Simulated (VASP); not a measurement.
# HPb8 (P3m1) in VASP: single point with PBE

Aim: the single point of HPb8 with PBE.

Everything below comes from runs of VASP 6.6.1. Logs are shortened: lines on timing, memory, paths and dates and some standing lists are left out, and cuts for length are marked.

### 1 The cell of the first run

The structure is trigonal, space group P3m1 (No. 156). The conventional cell has a = 7.198 Å, b = 7.198 Å, c = 5.867 Å, α = 90.00°, β = 90.00°, γ = 120.00°. Pb (site symmetry 3m) has 1 H at 2.14 Å within 2.8 Å. Within 4.6 Å of Pb (site symmetry m) lie 12 Pb at 3.48 to 3.67 Å and 2 H at 4.04 Å. Pb (site symmetry m) has 1 H at 2.39 Å within 3.2 Å. Pb (site symmetry 3m) has 12 Pb at 3.55 to 3.62 Å and 3 H at 4.29 Å within 4.7 Å. H (site symmetry 3m) has 4 Pb at 2.14 to 2.39 Å within 2.8 Å.

### 2 Single point, PBE

The input, INCAR:

```
SYSTEM = HPb8
PREC = Accurate
ENCUT = 520
EDIFF = 1E-6
ISMEAR = 0
SIGMA = 0.1
LREAL = .FALSE.
LASPH = .TRUE.
NELM = 80
ALGO = Normal
ISIF = 2
LWAVE = .FALSE.
LCHARG = .FALSE.
GGA = PE
NBANDS = 66
```

The input, KPOINTS:

```
regular mesh
0
G
  3 3 4
  0 0 0
```

The input, POSCAR:

```
HPb8
1.0
    7.1975320776      0.0000000001      0.0000000000
   -3.5987660389      6.2332456237      0.0000000000
    0.0000000000      0.0000000000      5.8665572956
Pb H
8 1
Direct
    0.1666666667      0.3333333333      0.2171571045
    0.1637908852      0.8318954426      0.2700030602
    0.6681045574      0.3362091148      0.2700030602
    0.6681045574      0.8318954426      0.2700030602
    0.3412125986      0.1587874014      0.7509480673
    0.3412125986      0.6824251973      0.7509480673
    0.8175748027      0.1587874014      0.7509480673
    0.8333333333      0.6666666667      0.7632240502
    0.1666666667      0.3333333333      0.5817654630
```

Potentials or basis: VASP PAW PBE potentials, release 64 (Pb_d, H).

Launch:

```sh
cat potpaw_PBE.64/Pb_d/POTCAR potpaw_PBE.64/H/POTCAR > POTCAR
mpirun -np 1 vasp_std > vasp.out
```

OUTCAR:

```text
SYSTEM = HPb8
   PREC = Accurate
   ENCUT = 520
   EDIFF = 1E-6
   ISMEAR = 0
   LREAL = .FALSE.
   LASPH = .TRUE.
   NELM = 80
   ISIF = 2
   GGA = PE

 ion  position               nearest neighbor table
   1  0.167  0.333  0.217-   9 2.14   5 3.50   7 3.50   6 3.50   3 3.61   2 3.61   4 3.61   4 3.61
                             3 3.61   2 3.61   5 3.81   7 3.81   6 3.81
   2  0.164  0.832  0.270-   6 3.48   5 3.48   8 3.55   3 3.57   4 3.57   1 3.61   1 3.61   8 3.62
                             3 3.63   4 3.63   6 3.67   5 3.67
   3  0.668  0.336  0.270-   7 3.48   5 3.48   8 3.55   2 3.57   4 3.57   1 3.61   1 3.61   8 3.62
                             2 3.63   4 3.63   7 3.67   5 3.67
   4  0.668  0.832  0.270-   6 3.48   7 3.48   8 3.55   2 3.57   3 3.57   1 3.61   1 3.61   8 3.62
                             2 3.63   3 3.63   6 3.67   7 3.67
   5  0.341  0.159  0.751-   9 2.39   7 3.43   6 3.43   3 3.48   2 3.48   1 3.50   8 3.60   8 3.60
                             3 3.67   2 3.67   7 3.77   6 3.77   1 3.81
   6  0.341  0.682  0.751-   9 2.39   7 3.43   5 3.43   2 3.48   4 3.48   1 3.50   8 3.60   8 3.60
                             2 3.67   4 3.67   7 3.77   5 3.77   1 3.81
   7  0.818  0.159  0.751-   9 2.39   6 3.43   5 3.43   3 3.48   4 3.48   1 3.50   8 3.60   8 3.60
                             3 3.67   4 3.67   6 3.77   5 3.77   1 3.81
   8  0.833  0.667  0.763-   4 3.55   2 3.55   3 3.55   5 3.60   5 3.60   6 3.60   6 3.60   7 3.60
                             7 3.60   4 3.62   2 3.62   3 3.62
   9  0.167  0.333  0.582-   1 2.14   5 2.39   7 2.39   6 2.39

  LATTYP: Found a hexagonal cell.
 ALAT       =     7.1975320776
 C/A-ratio  =     0.8150790066

  Lattice vectors:

 A1 = (   7.1975320776,   0.0000000001,   0.0000000000)
 A2 = (  -3.5987660389,   6.2332456237,   0.0000000000)
 A3 = (   0.0000000000,   0.0000000000,   5.8665572956)

Analysis of symmetry for initial positions (statically):
=====================================================================
 Subroutine PRICEL returns:
 Original cell was already a primitive cell.

 Routine SETGRP: Setting up the symmetry group for a
 hexagonal supercell.

 Subroutine GETGRP returns: Found  6 space group operations
 (whereof  2 operations were pure point group operations)
 out of a pool of 24 trial point group operations.

The static configuration has the point symmetry C_1h.
 The point group associated with its full space group is C_3v.

Analysis of symmetry for dynamics (positions and initial velocities):
=====================================================================
 Subroutine PRICEL returns:
 Original cell was already a primitive cell.

 Routine SETGRP: Setting up the symmetry group for a
 hexagonal supercell.

 Subroutine GETGRP returns: Found  6 space group operations
 (whereof  2 operations were pure point group operations)
 out of a pool of 24 trial point group operations.

The dynamic configuration has the point symmetry C_1h.
 The point group associated with its full space group is C_3v.

 Subroutine INISYM returns: Found  6 space group operations
 (whereof  2 operations are pure point group operations),
 and found     1 'primitive' translations

----------------------------------------------------------------------------------------

                                     Primitive cell

  volume of cell :     263.1971

  direct lattice vectors                    reciprocal lattice vectors
     7.197532078  0.000000000  0.000000000     0.138936512  0.080215032  0.000000000
    -3.598766039  6.233245624  0.000000000    -0.000000000  0.160430065  0.000000000
     0.000000000  0.000000000  5.866557296     0.000000000  0.000000000  0.170457723

  length of vectors
     7.197532078  7.197532078  5.866557296     0.160430065  0.160430065  0.170457723

  position of ions in fractional coordinates (direct lattice)
     0.166666667  0.333333333  0.217157104
     0.163790885  0.831895443  0.270003060
     0.668104557  0.336209115  0.270003060
     0.668104557  0.831895443  0.270003060
     0.341212599  0.158787401  0.750948067
     0.341212599  0.682425197  0.750948067
     0.817574803  0.158787401  0.750948067
     0.833333333  0.666666667  0.763224050
     0.166666667  0.333333333  0.581765463

  ion indices of the primitive-cell ions
   primitive index   ion index
                 1           1
                 2           2
                 3           3
                 4           4
                 5           5
                 6           6
                 7           7
                 8           8
                 9           9

----------------------------------------------------------------------------------------

 KPOINTS: regular mesh

Automatic generation of k-mesh.
 Grid dimensions read from file:
 generate k-points for:    3    3    4

 Generating k-lattice:

  Cartesian coordinates                     Fractional coordinates (reciprocal lattice)
     0.046312171  0.026738344  0.000000000     0.333333333 -0.000000000  0.000000000
    -0.000000000  0.053476688  0.000000000     0.000000000  0.333333333  0.000000000
     0.000000000  0.000000000  0.042614431     0.000000000  0.000000000  0.250000000

  Length of vectors
     0.053476688  0.053476688  0.042614431

  Shift w.r.t. Gamma in fractional coordinates (k-lattice)
     0.000000000  0.000000000  0.000000000

 Subroutine IBZKPT returns following result:
 ===========================================

 Found     10 irreducible k-points:

 Following reciprocal coordinates:
            Coordinates               Weight
  0.000000  0.000000  0.000000      1.000000
  0.333333  0.000000  0.000000      6.000000
  0.333333  0.333333  0.000000      2.000000
  0.000000  0.000000  0.250000      2.000000
  0.333333  0.000000  0.250000      6.000000
  0.000000  0.333333  0.250000      6.000000
  0.333333  0.333333  0.250000      4.000000
  0.000000  0.000000  0.500000      1.000000
  0.333333  0.000000  0.500000      6.000000
  0.333333  0.333333  0.500000      2.000000
   k-points           NKPTS =     10   k-points in BZ     NKDIM =     10   number of bands    NBANDS=     66
   number of dos      NEDOS =    301   number of ions     NIONS =      9
   total plane-waves  NPLWV = 139968
   dimension x,y,z NGX =    54 NGY =   54 NGZ =   48
   dimension x,y,z NGXF=   108 NGYF=  108 NGZF=   96
   ions per type =               8   1
   NGX,Y,Z   is equivalent  to a cutoff of  12.47, 12.47, 13.60 a.u.
   NGXF,Y,Z  is equivalent  to a cutoff of  24.95, 24.95, 27.20 a.u.
 SYSTEM =  HPb8
   PREC   = accura    normal or accurate (medium, high low for compatibility)
   ISTART =      0    job   : 0-new  1-cont  2-samecut
   ICHARG =      2    charge: 1-file 2-atom 10-const
   ISPIN  =      1    spin polarized calculation?
   LNONCOLLINEAR =      F non collinear calculations
   LSORBIT =      F    spin-orbit coupling
   LASPH  =      T    aspherical Exc in radial PAW
   ENCUT  =  520.0 eV  38.22 Ry    6.18 a.u.  13.38 13.38 10.91*2*pi/ulx,y,z
   NELM   =     80;   NELMIN=  2; NELMDL= -5     # of ELM steps
   EDIFF  = 0.1E-05   stopping-criterion for ELM
   LREAL  =      F    real-space projection
   EDIFFG = 0.1E-04   stopping-criterion for IOM
   NSW    =      0    number of steps for IOM
   IBRION =     -1    ionic relax: 0-MD 1-quasi-New 2-CG
   NFREE  =      0    steps in history (QN), initial steepest desc. (CG)
   ISIF   =      2    stress and relaxation
   ISYM   =      2    0-nonsym 1-usesym 2-fastsym
   POTIM  = 0.5000    time-step for ionic-motion
   TEBEG  =    0.0;   TEEND  =   0.0 temperature during run
   PSTRESS=    0.0 pullay stress
   NELECT =     113.0000    total number of electrons
   NUPDOWN=      -1.0000    fix difference up-down
   EMIN   =  10.00;   EMAX   =-10.00  energy-range for DOS
   EFERMI =   0.00;   METHOD = LEGACY
   ISMEAR =     0;   SIGMA  =   0.10  broadening in eV -4-tet -1-fermi 0-gaus
   EFERMI_NEDOS =   21; number of points for ismear=-14 and -15
   IALGO  =     38    algorithm
   IMIX   =      4    mixing-type and parameters
     AMIX     =   0.40;   BMIX     =  1.00
     AMIX_MAG =   1.60;   BMIX_MAG =  1.00
  volume/ion in A,a.u.               =      29.24       197.35
  Fermi-wavevector in a.u.,A,eV,Ry     =   1.235020  2.333849 20.752612  1.525274
  Thomas-Fermi vector in A             =   2.369686
   LORBIT       =      0    0 simple, 1 ext, 2 COOP (PROOUT), +10 PAW based schemes
   GGA     = PE    functional components
   LHFCALC =     F    Hartree Fock is set to
   AEXX    =    0.0000 exact exchange contribution
   IVDW    =     0    specifies the selected vdW correction
   LEPSILON=     F    determine dielectric tensor
   LRPA    =     F    only Hartree local field effects (RPA)
 non-spin polarized calculation
 Gauss-broadening in eV      SIGMA  =   0.10
  energy-cutoff  :      520.00
  volume of cell :      263.20
 maximum number of plane-waves:      7155
 NGX is ok and might be reduce to    54

 number of electron     112.9999995 magnetization

 Free energy of the ion-electron system (eV)
  ---------------------------------------------------
  ext. energy  EPLUGINS =         0.00000000
  ---------------------------------------------------
  free energy    TOTEN  =       -30.61380304 eV

  energy without entropy =      -30.58835967  energy(sigma->0) =      -30.60108135

 E-fermi :   6.4589     XC(G=0):  -9.8540

 val. band max:        6.3857273741   @ k =   0.3333   0.0000   0.2500
 cond. band min:       6.4786397939   @ k =   0.3333   0.0000   0.2500
 fundamental gap:      0.0929124198
 Fermi energy:         6.4589428584

 k-point     1 :       0.0000    0.0000    0.0000
  band No.  band energies     occupation
      1     -10.6897      2.00000
      2     -10.6736      2.00000
      3     -10.6736      2.00000
      4     -10.6022      2.00000
      5     -10.5998      2.00000
      6     -10.5998      2.00000
[... 58 lines left out ...]
     65      10.3436      0.00000
     66      11.5286      0.00000

 k-point     2 :       0.3333    0.0000    0.0000
  band No.  band energies     occupation
      1     -10.6566      2.00000
      2     -10.6236      2.00000
      3     -10.6165      2.00000
      4     -10.6143      2.00000
      5     -10.6044      2.00000
      6     -10.6023      2.00000
[... 58 lines left out ...]
     65       9.2800      0.00000
     66       9.5149      0.00000

 k-point     3 :       0.3333    0.3333    0.0000
  band No.  band energies     occupation
      1     -10.6310      2.00000
      2     -10.5962      2.00000
      3     -10.5955      2.00000
      4     -10.5928      2.00000
      5     -10.5839      2.00000
      6     -10.5802      2.00000
[... 472 lines left out ...]
     65       9.9587      0.00000
     66      10.0147      0.00000

 k-point    10 :       0.3333    0.3333    0.5000
  band No.  band energies     occupation
      1     -10.6045      2.00000
      2     -10.6022      2.00000
      3     -10.6011      2.00000
      4     -10.5981      2.00000
      5     -10.5947      2.00000
      6     -10.5932      2.00000
[... 58 lines left out ...]
     65       9.0380      0.00000
     66       9.2569      0.00000

------------------------ aborting loop because EDIFF is reached ----------------------------------------

  FORCE on cell =-STRESS in cart. coord.  units (eV):
  Direction    XX          YY          ZZ          XY          YZ          ZX
  --------------------------------------------------------------------------------------
  -------------------------------------------------------------------------------------
  Total       -0.1043326     -0.1043326     -0.0912988      0.0000000     -0.0000000     -0.0000000
  in kB       -0.6351109     -0.6351109     -0.5557695      0.0000000     -0.0000000     -0.0000000
  external PRESSURE =      -0.6086638 kB  Pullay stress =       0.0000000 kB

 VOLUME and BASIS-vectors are now :
 -----------------------------------------------------------------------------
  energy-cutoff  :      520.00
  volume of cell :      263.20
      direct lattice vectors                 reciprocal lattice vectors
     7.197532078  0.000000000  0.000000000     0.138936512  0.080215032  0.000000000
    -3.598766039  6.233245624  0.000000000    -0.000000000  0.160430065  0.000000000
     0.000000000  0.000000000  5.866557296     0.000000000  0.000000000  0.170457723

 POSITION                                       TOTAL-FORCE (eV/Angst)
 -----------------------------------------------------------------------------------
      0.00000      2.07775      1.27396         0.000000      0.000000     -0.011275
     -1.81491      5.18541      1.58399        -0.007554     -0.004361      0.001765
      3.59877      2.09567      1.58399        -0.000000      0.008722      0.001765
      1.81491      5.18541      1.58399         0.007554     -0.004361      0.001765
      1.88445      0.98976      4.40548         0.004161     -0.002402      0.001087
     -0.00000      4.25372      4.40548        -0.000000      0.004804      0.001087
      5.31308      0.98976      4.40548        -0.004161     -0.002402      0.001087
      3.59877      4.15550      4.47750         0.000000     -0.000000      0.001113
      0.00000      2.07775      3.41296         0.000000     -0.000000      0.001605
 -----------------------------------------------------------------------------------
    total drift:                                0.000002     -0.000001      0.000016

  FREE ENERGIE OF THE ION-ELECTRON SYSTEM (eV)
  ---------------------------------------------------
  free  energy   TOTEN  =       -30.6138030384 eV

  energy  without entropy=      -30.5883596715  energy(sigma->0) =      -30.60108135
```

It took 2 min on 1 thread of AMD EPYC 9R45 (Zen 5), shared host; peak memory 0.4 GiB.

Results:

```
Free energy            : -30.6138 eV
Pressure               : -0.1 GPa
Largest force          : 0.011 eV/Å
Band gap on the k mesh : zero (an odd number of electrons rules out a gap without spin polarisation)
```

Forces in eV/Å, atoms in the order of the input:
```
Pb   0.000  0.000 -0.011
Pb  -0.008 -0.004  0.002
Pb   0.000  0.009  0.002
Pb   0.008 -0.004  0.002
Pb   0.004 -0.002  0.001
Pb   0.000  0.005  0.001
Pb  -0.004 -0.002  0.001
Pb   0.000  0.000  0.001
H    0.000  0.000  0.002
```

Caveat: spin-orbit coupling is left out, which moves the levels of the heavy elements.

The gap in the log of VASP goes by the Fermi energy; the results here count the filled bands.